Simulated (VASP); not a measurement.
The system is BSe.

```
B Se
1.0
     0.00000    2.64954    2.64954
     2.64954    0.00000    2.64954
     2.64954    2.64954    0.00000
B Se
1 1
Direct
  0.00000 0.00000 0.00000
  0.75000 0.75000 0.75000
```

The cell was generated, and may not be a known phase.

| Item | Value |
| --- | --- |
| Program | VASP 6.6.1 |
| Task | relaxation of cell and atoms |
| Functional | PBE |
| Potentials or basis | VASP PAW PBE potentials, release 64 (B, Se) |
| Cutoff | 500 eV |
| k mesh | 6 × 6 × 6 |
| Occupations | gaussian, width 0.1 eV |
| Spin | no spin polarisation |

At the start: pressure -8.0 GPa; volume 18.60 Å³/atom.

Problem. Where does the relaxation end?

Solution. Over 4 steps the energy falls by 112.0 meV/atom and the volume is 15.20 Å³/atom (-18.3 %); space group F-43m (No. 216, to 0.1 Å) before and after.

The path:
```
step  energy change (eV)  largest force (eV/Å)  pressure (GPa)  volume (Å³)
   1              0.0000                0.0000           -7.97        37.20
   2             -0.1904                0.0000           -4.48        32.44
   3             -0.2194                0.0000            2.18        29.52
   4             -0.2240                0.0000           -0.39        30.40
```

Final structure:
```
B Se
1.0
     0.00000    2.47699    2.47699
     2.47699    0.00000    2.47699
     2.47699    2.47699    0.00000
B Se
1 1
Direct
  0.00000 0.00000 0.00000
  0.75000 0.75000 0.75000
```

Caveat: the volume moved by over 15 % at a fixed basis, so the end points are rough; an odd number of electrons without spin polarisation forces a metal; a magnetic or distorted state may lie lower.

The PBE cell relaxation behind this (2 atoms in its input) needed 25 s on one MPI rank of Intel Xeon 8259CL. Command: `mpirun -np 1 vasp_std > vasp.out`. The host was shared, so the time is rough.
